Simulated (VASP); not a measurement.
Runs of VASP 6.6.1 on Ni5C2. The cell holds a slab with vacuum, 7 atoms: a = 2.492 Å, b = 2.492 Å, c = 24.336 Å, α = 90.00°, β = 90.00°, γ = 120.00°. 

```csv
level,gap on the mesh (eV),moment (μB),largest force (eV/Å)
optB88-vdW,none,3.26,0.20
rev-vdW-DF2,none,3.31,0.30
optB86b-vdW,none,3.33,0.32
vdW-DF2,none,(a),0.33
vdW-DF,none,(b),0.13
```

Alike in all rows: task single point; potentials or basis VASP PAW PBE potentials, release 64 (Ni, C); spin collinear, ferromagnetic start; cell as given; k mesh 12 × 12 × 1; cutoff (eV) 520; smearing fermi-dirac 0.05 eV.

Question: Estimate the missing entries.

Answer: (a) 3.16; (b) 3.30.

Caveats: the PAW data sets were made with another functional, which shifts forces and pressure a little.

A gap of «none» marks levels without a gap at the run's occupations.

Time and hardware: 5 timed runs behind this (inputs of 7 atoms) took 11 to 16 min of wall time each (median 11 min), on one MPI rank of Intel Xeon 6975P-C (Granite Rapids). The hosts were shared with other jobs, which can slow a run.
